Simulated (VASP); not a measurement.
Input of a VASP 6.6.1 run:

INCAR

```
SYSTEM = Li
PREC = Accurate
ENCUT = 520
EDIFF = 1E-6
ISMEAR = 0
SIGMA = 0.005
LREAL = .False.
LASPH = .True.
NELM = 150
ALGO = Normal
ISIF = 2
LWAVE = .False.
LCHARG = .False.
ISPIN = 2
MAGMOM = 1
LORBIT = 11
GGA = PS
NBANDS = 12
ISYM = 0
```

KPOINTS

```
regular mesh
0
Gamma
  1 1 1
  0 0 0
```

The input POSCAR:

```
Li
1.0
   15.0000000000      0.0000000000      0.0000000000
    0.0000000000     15.5000000000      0.0000000000
    0.0000000000      0.0000000000     16.0000000000
Li
1
Direct
    0.5000000000      0.5000000000      0.5000000000
```

Potentials or basis: VASP PAW PBE potentials, release 64 (Li_sv).

Launch:

```console
$ cat potpaw_PBE.64/Li_sv/POTCAR > POTCAR
$ mpirun -np 1 vasp_gam > vasp.out
```

Question: Estimate the net moment.

Answer: 1.00 μB per cell.

Question: Estimate the site moments.

Answer: Li +0.05 μB.

Time and hardware: the PBEsol single point behind this took 12 min on one MPI rank of AMD EPYC 7R43 (Zen 3). The host was shared with other jobs.
